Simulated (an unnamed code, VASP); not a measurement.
**Al3B2N5: VASP beside the unnamed code**

```
Al B N
1.0
     9.06587   -1.34541    0.00000
     9.06587    1.34541    0.00000
    -1.03880    0.00000    4.66166
Al B N
3 2 5
Cartesian
  18.1289 0.0000 0.0021
  10.4607 0.0000 1.8668
  2.7924 0.0000 3.7315
  14.2948 0.0000 0.9345
  6.6266 0.0000 2.7991
  12.3221 0.0000 4.3546
  9.5268 0.0000 0.6253
  5.6927 0.0000 1.5576
  1.8586 0.0000 2.4899
  16.1562 0.0000 3.4223
```

Alike in both runs: task single point; functional PBE; k mesh 6 × 6 × 4; occupations gaussian, width 0.1 eV; no spin polarisation.

|  | VASP | unnamed code |
| --- | --- | --- |
| version | VASP 6.6.1 | unnamed code |
| potentials or method | VASP PAW PBE potentials, release 64 (Al, B, N) | scalar-relativistic, plane waves, PAW |
| plane-wave cutoff (eV) | 520 | 420 |
| valence electrons in the cell | 40 | 40 |

VASP gave:

| Item | Value |
| --- | --- |
| gap on the k mesh at the Fermi level (eV) | 3.31 |
| least direct gap on the mesh (eV) | 3.54 |
| rms of the force components (eV/Å) | 3.338 |

Question: Estimate the unnamed code's values.

Answer: gap on the k mesh at the Fermi level (eV): 3.32; least direct gap on the mesh (eV): 3.58; rms of the force components (eV/Å): 3.298.

Atom by atom the forces differ by 0.040 eV/Å (rms over components).

Run times:

- unnamed code: 25 s of wall time on 1 thread of an Intel Xeon at 2.5 GHz (Skylake/Cascade Lake), started by `dft run input.yaml --threads 1 --pin off --max-ram 2560MiB --backend cpu --events-out ev --progress --plain --runs-dir out`.

Each time is that of a single run on a host shared with other jobs, which can slow it. A run may also have computed things that aren't shown. The unnamed code was a development build. These times show the scale of the cost.
